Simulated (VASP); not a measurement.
# NaH20BrO10 in VASP: notebook, part 2 of 2

VASP 6.6.1. The steps go on from the part before.

### Step 4. Single point, LDA

Contents of INCAR:

```
ALGO = Normal ; EDIFF = 1E-6
ENCUT = 520 ; GGA = CA
GGA_COMPAT = F ; ISIF = 2
ISMEAR = -1 ; LASPH = T
LCHARG = F ; LREAL = Auto
LWAVE = F ; NBANDS = 69
NELM = 120 ; PREC = Accurate
SIGMA = 0.05
```

Contents of KPOINTS:

```
k-points
0
Gamma
  1 1 1
```

Contents of POSCAR:

```
NaH20BrO10
1.0
    7.6471670000      0.0000000000      0.0000000000
    0.0000000000      7.6471670000      0.0000000000
    0.0000000000      0.0000000000      7.6471670000
O H Na Br
10 20 1 1
Direct
    0.4363445966      0.7258374245      0.0882549054
    0.4505197807      0.2003617810      0.3092648559
    0.1023516290      0.6117821149      0.1965041433
    1.0014035263      0.5742780300      0.6202558412
    0.1706775856      0.1851796881      0.5571082729
    0.6736350860      0.2020486802      0.5848963414
    1.0019396726      0.2334066982     -0.0383933030
    0.3065318176      0.5431815468      0.5185972792
    0.5023821240      0.4101518902      0.7865265660
    0.4119957103      1.0469759585      1.0206655615
    0.5530544841      0.6809711361      0.0337379843
    0.3428066891      0.6491946625      0.0726151266
    0.4338338629      0.3207070017      0.2546433209
    0.4186910002      0.1114007318      0.2240699072
    0.0056360741      0.6820826588      0.1459102436
    0.0684436472      0.5082928096      0.2634570423
    0.9914652053      0.5502429854      0.7479240351
    0.9742039111      0.7042869601      0.6364186894
    0.2930366239      0.1663622620      0.5249525739
    0.1694222187      0.3101148438      0.5300394251
    0.7645707227      0.2676808287      0.5274633077
    0.5892378184      0.1696837535      0.4906392132
    1.0292046715      0.1540047445      0.0603229928
    0.8913235450      0.1917180572     -0.0769173735
    0.3138024840      0.5858770967      0.3881960470
    0.1624523173      0.5524137239      0.5242725836
    0.4385676421      0.4863500431      0.6774404168
    0.5588736325      0.3115794385      0.7024954470
    0.5313732523      1.1048928316      1.0128718256
    0.4240001559      0.9179608605      1.0279885348
    0.2736961283      0.2589847979      0.8395919692
    0.8156223082      0.8556763570      0.9575441467
```

Potentials or basis: VASP PAW LDA potentials, release 64 (O, H, Na_pv, Br).

The run is started by

```sh
> cat potpaw_LDA.64/O/POTCAR potpaw_LDA.64/H/POTCAR potpaw_LDA.64/Na_pv/POTCAR potpaw_LDA.64/Br/POTCAR > POTCAR
> mpirun -np 1 vasp_gam > vasp.out
```

OUTCAR:

```text
EDIFF = 1E-6
   ENCUT = 520
   GGA = CA
   ISIF = 2
   ISMEAR = -1
   LASPH = T
   LREAL = Auto
   NELM = 120
   PREC = Accurate

 ion  position               nearest neighbor table
   1  0.436  0.726  0.088-  12 0.93  11 1.04
   2  0.451  0.200  0.309-  14 0.97  13 1.02
   3  0.102  0.612  0.197-  16 0.98  15 0.99
   4  0.001  0.574  0.620-  17 1.00  18 1.02
   5  0.171  0.185  0.557-  20 0.98  19 0.98  31 2.37
   6  0.674  0.202  0.585-  21 0.96  22 1.00
   7  0.002  0.233  0.962-  24 0.95  23 0.99  31 2.29
   8  0.307  0.543  0.519-  25 1.05  26 1.10
   9  0.502  0.410  0.787-  28 1.08  27 1.13  31 2.14
  10  0.412  0.047  0.021-  30 0.99  29 1.02  31 2.38
  11  0.553  0.681  0.034-   1 1.04
  12  0.343  0.649  0.073-   1 0.93
  13  0.434  0.321  0.255-   2 1.02
  14  0.419  0.111  0.224-   2 0.97
  15  0.006  0.682  0.146-   3 0.99
  16  0.068  0.508  0.263-   3 0.98
[... 12 lines left out ...]
  29  0.531  0.105  0.013-  10 1.02
  30  0.424  0.918  0.028-  10 0.99
  31  0.274  0.259  0.840-   9 2.14   7 2.29   5 2.37  10 2.38
  32  0.816  0.856  0.958-

  LATTYP: Found a simple cubic cell.
[... 223 lines left out ...]
 Fermi energy:        -1.8741418077

 k-point     1 :       0.0000    0.0000    0.0000
  band No.  band energies     occupation
      1     -24.6498      2.00000
      2     -24.6119      2.00000
      3     -24.5662      2.00000
      4     -23.5795      2.00000
      5     -23.0972      2.00000
      6     -22.7944      2.00000
[... 51 lines left out ...]
     58       4.3944      0.00000
     59       4.5795      0.00000
 [bands above 59 left out]

------------------------ aborting loop because EDIFF is reached ----------------------------------------

  FORCE on cell =-STRESS in cart. coord.  units (eV):
  Direction    XX          YY          ZZ          XY          YZ          ZX
  --------------------------------------------------------------------------------------
  -------------------------------------------------------------------------------------
  Total       -2.4906720     -3.9026408     -7.8008100      4.0570522      3.7415742     -1.1912764
  in kB       -8.9232979    -13.9819401    -27.9478598     14.5351478     13.4048889     -4.2679705
  external PRESSURE =     -16.9510326 kB  Pullay stress =       0.0000000 kB

 VOLUME and BASIS-vectors are now :
 -----------------------------------------------------------------------------
  energy-cutoff  :      520.00
  volume of cell :      447.20
      direct lattice vectors                 reciprocal lattice vectors
     7.647167000  0.000000000  0.000000000     0.130767381  0.000000000  0.000000000
     0.000000000  7.647167000  0.000000000     0.000000000  0.130767381  0.000000000
     0.000000000  0.000000000  7.647167000     0.000000000  0.000000000  0.130767381

 POSITION                                       TOTAL-FORCE (eV/Angst)
 -----------------------------------------------------------------------------------
      3.33680      5.55060      0.67490         3.772427      0.922711     -0.144542
      3.44520      1.53220      2.36500         0.287040      2.545674      1.327627
      0.78270      4.67840      1.50270         1.168752     -0.129177      0.138043
      0.01073      4.39160      4.74320        -1.222801      1.755843      1.207131
      1.30520      1.41610      4.26030         0.073407      0.194940      0.537612
      5.15140      1.54510      4.47280        -0.746078     -0.658397      0.233710
[... 24 lines left out ...]
      2.09300      1.98050      6.42050        -0.628752     -0.648305      0.304269
      6.23720      6.54350      7.32250         0.207573     -0.370961      0.044631
 -----------------------------------------------------------------------------------
    total drift:                               -0.010728      0.003228     -0.012823

  FREE ENERGIE OF THE ION-ELECTRON SYSTEM (eV)
  ---------------------------------------------------
  free  energy   TOTEN  =      -158.7457163170 eV

  energy  without entropy=     -158.7457163169  energy(sigma->0) =     -158.74571632
```

OSZICAR:

```text
N       E                     dE             d eps       ncg     rms          rms(c)
DAV:   1     0.830609824303E+03    0.83061E+03   -0.48469E+04   146   0.125E+03
DAV:   2    -0.716431945169E+02   -0.90225E+03   -0.84864E+03   170   0.315E+02
DAV:   3    -0.173502846145E+03   -0.10186E+03   -0.10108E+03   167   0.117E+02
DAV:   4    -0.175953982715E+03   -0.24511E+01   -0.24413E+01   164   0.214E+01
DAV:   5    -0.176016079678E+03   -0.62097E-01   -0.62019E-01   164   0.315E+00    0.237E+01
DAV:   6    -0.159785536471E+03    0.16231E+02   -0.55127E+01   164   0.309E+01    0.881E+00
DAV:   7    -0.159174959080E+03    0.61058E+00   -0.22508E+00   148   0.573E+00    0.560E+00
DAV:   8    -0.158750548222E+03    0.42441E+00   -0.70317E-01   172   0.374E+00    0.997E-01
DAV:   9    -0.158735632920E+03    0.14915E-01   -0.78019E-02   180   0.125E+00    0.466E-01
DAV:  10    -0.158741384900E+03   -0.57520E-02   -0.28841E-02   148   0.653E-01    0.251E-01
DAV:  11    -0.158743102985E+03   -0.17181E-02   -0.26111E-03   172   0.302E-01    0.115E-01
DAV:  12    -0.158745261914E+03   -0.21589E-02   -0.21740E-03   156   0.246E-01    0.490E-02
DAV:  13    -0.158745574388E+03   -0.31247E-03   -0.45906E-04   164   0.103E-01    0.277E-02
DAV:  14    -0.158745674525E+03   -0.10014E-03   -0.98854E-05   148   0.399E-02    0.181E-02
DAV:  15    -0.158745705442E+03   -0.30917E-04   -0.23382E-05   164   0.236E-02    0.608E-03
DAV:  16    -0.158745715452E+03   -0.10010E-04   -0.10394E-05   156   0.136E-02    0.565E-03
DAV:  17    -0.158745716317E+03   -0.86474E-06   -0.30597E-06   156   0.102E-02
   1 F= -.15874572E+03 E0= -.15874572E+03  d E =-.718821E-10
```

It took 1.9 min on 1 thread of Intel Xeon 8481C, shared host; peak memory 0.37 GiB.

What came out:

| Quantity | Value |
| --- | --- |
| Free energy | -158.7457 eV |
| Pressure | -1.7 GPa |
| Largest force | 3.886 eV/Å |
| Band gap on the k mesh | 2.86 eV |

Forces on the atoms (eV/Å):
```
O    3.772  0.923 -0.145
O    0.287  2.546  1.328
O    1.169 -0.129  0.138
O   -1.223  1.756  1.207
O    0.073  0.195  0.538
O   -0.746 -0.658  0.234
O    1.794  0.580  1.152
O   -1.934  0.430 -3.238
O   -1.042  0.551 -3.416
O    0.737  2.521 -0.355
H   -1.659  0.706  0.556
H   -2.158 -1.721 -0.404
H    0.216 -1.725  0.811
H   -0.413 -0.712 -1.416
H   -0.453 -0.188 -0.005
H   -0.682  0.321 -0.480
H    0.103 -0.625 -0.369
H    0.110 -1.026 -0.716
H    0.300 -0.524 -0.702
H   -0.194  0.472 -0.135
H    0.479  0.371 -0.180
H    0.205  0.194 -0.403
H   -0.224  0.150 -0.495
H   -1.337 -0.800 -0.706
H    0.527 -0.399  2.130
H    2.070  0.251  1.358
H    1.213 -1.284  2.245
H    0.176  1.336  1.143
H   -1.075 -1.311 -0.174
H    0.330 -1.182  0.150
Na  -0.629 -0.648  0.304
Br   0.208 -0.371  0.045
```

Caveat: the k points lie up to 0.82 Å⁻¹ apart.

### Step 5. Single point, LDA

Contents of INCAR:

```
SYSTEM = NaH20BrO10
ALGO     = Normal         ! electronic algorithm
EDIFF    = 1E-6           ! SCF threshold, eV
ENCUT    = 520            ! plane-wave cutoff, eV
GGA_COMPAT= .FALSE.      
ISIF     = 2              ! what is computed and relaxed
ISMEAR   = -1             ! smearing method
LASPH    = .TRUE.         ! aspherical terms in the spheres
LCHARG   = .TRUE.         ! write CHGCAR
LELF     = .TRUE.         ! ELF
LREAL    = Auto         
LVHAR    = .TRUE.       
LWAVE    = .FALSE.        ! write WAVECAR
NBANDS   = 69             ! bands
NELM     = 120            ! most SCF steps
PREC     = Accurate       ! precision mode
SIGMA    = 0.05           ! smearing width, eV
```

Contents of KPOINTS:

```
k-points
0
G
  1 1 1
  0 0 0
```

Contents of POSCAR:

```
NaH20BrO10
1.0
    7.6471670000      0.0000000000      0.0000000000
    0.0000000000      7.6471670000      0.0000000000
    0.0000000000      0.0000000000      7.6471670000
O H Na Br
10 20 1 1
Direct
    0.4049473485      0.7498593924      0.0920994664
    0.3775777357      0.2911143434      0.4052219600
    0.1123553337      0.6683651606      0.2143408141
    1.0088703437      0.5907024131      0.7300612109
    0.1564239410      0.0593030072      0.5938146767
    0.7361026639      0.1260859087      0.6508031013
    0.9245907668      0.2775668427     -0.0452585905
    0.2922389429      0.5907939502      0.5442799928
    0.4793539882      0.4669310870      0.7823812400
    0.4255039808      1.0921430119      1.0514743565
    0.5089728000      0.8111631405      0.1347557860
    0.4601834902      0.7140814370     -0.0291349725
    0.3599502927      0.4180633168      0.3930605936
    0.4345661603      0.2381666309      0.3011834317
    0.2134254424      0.7003116317      0.1471394570
    0.0101475488      0.7232874606      0.1504217183
    0.9381382674      0.4889784675      0.7565939125
    0.9819584168      0.6934071140      0.7926595561
    0.1874288871      0.1231305659      0.4858138968
    0.0546476885      0.0110367669      0.5711134594
    0.7348996040      0.0183728170      0.7311596569
    0.6625460121      0.1085369262      0.5461368896
    0.8957565593      0.1568685501     -0.0099775512
    0.9692085971      0.3425320776      0.0582045612
    0.2463134387      0.6527384586      0.4267462709
    0.1977856636      0.5770895287      0.6181374096
    0.4147418253      0.4999760042      0.6749166064
    0.5799664111      0.3855022389      0.7626484422
    0.5438615372      1.0470151888      0.9857899010
    0.3760477573      0.9827037908      1.0507551359
    0.2419719616      0.2548656254      0.8309874755
    0.8149946248      0.8461957219      1.0308523405
```

Potentials or basis: VASP PAW LDA potentials, release 64 (O, H, Na_pv, Br).

The run is started by

```sh
> cat potpaw_LDA.64/O/POTCAR potpaw_LDA.64/H/POTCAR potpaw_LDA.64/Na_pv/POTCAR potpaw_LDA.64/Br/POTCAR > POTCAR
> mpirun -np 1 vasp_gam > vasp.out
```

OUTCAR:

```text
SYSTEM = NaH20BrO10
   EDIFF = 1E-6
   ENCUT = 520
   ISIF = 2
   ISMEAR = -1
   LASPH = .TRUE.
   LREAL = Auto
   NELM = 120
   PREC = Accurate

 ion  position               nearest neighbor table
   1  0.405  0.750  0.092-  11 0.98  12 1.05
   2  0.378  0.291  0.405-  13 0.98  14 0.99
   3  0.112  0.668  0.214-  15 0.96  16 1.01
   4  0.009  0.591  0.730-  18 0.94  17 0.97
   5  0.156  0.059  0.594-  20 0.88  19 0.99
   6  0.736  0.126  0.651-  22 0.99  21 1.03
   7  0.925  0.278  0.955-  23 0.99  24 0.99
   8  0.292  0.591  0.544-  26 0.92  25 1.07
   9  0.479  0.467  0.782-  27 0.99  28 1.00
  10  0.426  0.092  0.051-  30 0.92  29 1.09
  11  0.509  0.811  0.135-   1 0.98
  12  0.460  0.714  0.971-   1 1.05
  13  0.360  0.418  0.393-   2 0.98
  14  0.435  0.238  0.301-   2 0.99
  15  0.213  0.700  0.147-   3 0.96
  16  0.010  0.723  0.150-   3 1.01
[... 12 lines left out ...]
  29  0.544  0.047  0.986-  10 1.09
  30  0.376  0.983  0.051-  10 0.92
  31  0.242  0.255  0.831-
  32  0.815  0.846  0.031-

  LATTYP: Found a simple cubic cell.
 ALAT       =     7.6471670000

  Lattice vectors:
[... 219 lines left out ...]
 fundamental gap:      3.8096139343
 Fermi energy:        -2.6772388280

 k-point     1 :       0.0000    0.0000    0.0000
  band No.  band energies     occupation
      1     -25.2825      2.00000
      2     -25.2714      2.00000
      3     -25.2124      2.00000
      4     -23.2921      2.00000
      5     -22.9156      2.00000
      6     -22.8330      2.00000
[... 51 lines left out ...]
     58       4.3739      0.00000
     59       4.4694      0.00000
 [bands above 59 left out]

------------------------ aborting loop because EDIFF is reached ----------------------------------------

  FORCE on cell =-STRESS in cart. coord.  units (eV):
  Direction    XX          YY          ZZ          XY          YZ          ZX
  --------------------------------------------------------------------------------------
  -------------------------------------------------------------------------------------
  Total        4.0123984     -0.5221003     -7.4896883      6.5546546      0.0982951     -1.5766775
  in kB       14.3751673     -1.8705219    -26.8332083     23.4832754      0.3521604     -5.6487418
  external PRESSURE =      -4.7761876 kB  Pullay stress =       0.0000000 kB

 VOLUME and BASIS-vectors are now :
 -----------------------------------------------------------------------------
  energy-cutoff  :      520.00
  volume of cell :      447.20
      direct lattice vectors                 reciprocal lattice vectors
     7.647167000  0.000000000  0.000000000     0.130767381  0.000000000  0.000000000
     0.000000000  7.647167000  0.000000000     0.000000000  0.130767381  0.000000000
     0.000000000  0.000000000  7.647167000     0.000000000  0.000000000  0.130767381

 POSITION                                       TOTAL-FORCE (eV/Angst)
 -----------------------------------------------------------------------------------
      3.09670      5.73430      0.70430         1.544631     -0.429875     -2.962583
      2.88740      2.22620      3.09880         0.273140     -1.193207     -0.382648
      0.85920      5.11110      1.63910        -1.549354     -0.583284      0.876218
      0.06783      4.51720      5.58290         1.450811     -1.618528     -1.601292
      1.19620      0.45350      4.54100         5.951369      3.158333      1.082325
      5.62910      0.96420      4.97680        -0.040636     -0.922104      0.853991
[... 24 lines left out ...]
      1.85040      1.94900      6.35470         0.050480     -0.148203     -0.075062
      6.23240      6.47100      0.23593        -0.693829      0.871252     -0.725267
 -----------------------------------------------------------------------------------
    total drift:                                0.000743      0.011333      0.012395

  FREE ENERGIE OF THE ION-ELECTRON SYSTEM (eV)
  ---------------------------------------------------
  free  energy   TOTEN  =      -158.7630621795 eV

  energy  without entropy=     -158.7630621794  energy(sigma->0) =     -158.76306218
```

stdout:

```text
POSCAR found type information on POSCAR O H NaBr
 POSCAR found :  4 types and      32 ions
 scaLAPACK will be used
 LDA part: xc-table for (Slater(with rela. corr.)+CA(PZ))
 , standard interpolation
 POSCAR, INCAR and KPOINTS ok, starting setup
 FFT: planning ... GRIDC
 FFT: planning ... GRID_SOFT
 FFT: planning ... GRID
 WAVECAR not read
 entering main loop
```

Wall time 43 s (1 thread of Intel Xeon 8481C, shared host); peak memory 0.37 GiB.

Results:

```
Free energy            : -158.7631 eV
Pressure               : -0.5 GPa
Largest force          : 6.944 eV/Å
Band gap on the k mesh : 3.81 eV
```

Forces in eV/Å, atoms in the order of the input:
```
O    1.545 -0.430 -2.963
O    0.273 -1.193 -0.383
O   -1.549 -0.583  0.876
O    1.451 -1.619 -1.601
O    5.951  3.158  1.082
O   -0.041 -0.922  0.854
O    0.921  0.688  0.144
O    2.514  1.681 -4.926
O    0.520 -0.995  1.337
O    4.288  2.730 -2.042
H    0.485 -0.040  0.757
H   -1.227 -0.184  1.828
H   -0.046 -0.037  0.190
H   -0.431  0.450  0.125
H    1.355  0.316 -0.684
H    0.491 -0.300  0.747
H   -0.594 -0.061  0.580
H   -0.996  1.313  1.437
H    0.581  0.268  0.243
H   -6.225 -2.905 -1.013
H   -0.142  1.218 -1.231
H    0.101 -0.244  0.627
H   -0.070 -0.166  0.152
H   -0.466 -0.397 -0.346
H    0.239 -1.116  2.091
H   -3.769 -0.009  2.066
H    0.651  0.267 -0.881
H   -0.802  0.602 -0.277
H   -1.973  1.537  1.541
H   -2.392 -3.751  0.470
Na   0.050 -0.148 -0.075
Br  -0.694  0.871 -0.725
```

Caveat: the k points lie up to 0.82 Å⁻¹ apart.

### Step 6. Summary

| cell | gap on the mesh (eV) | pressure (GPa) | largest force (eV/Å) |
| --- | --- | --- | --- |
| as given, atomic positions A | 3.15 | 0.8 | 6.16 |
| as given, atomic positions B | 3.21 | -2.4 | 3.14 |
| as given, atomic positions C | 2.86 | -1.7 | 3.89 |
| as given, atomic positions D | 3.81 | -0.5 | 6.94 |

Alike in all rows: task single point; level LDA; potentials or basis VASP PAW LDA potentials, release 64 (O, H, Na_pv, Br); no spin polarisation; k mesh 1 × 1 × 1; cutoff (eV) 520; smearing fermi-dirac 0.05 eV.

Caveats: all runs use coarse meshes; the atoms stand as in a frame of molecular dynamics (at least some runs).

Absolute energies hang on the potentials; compare differences alone.
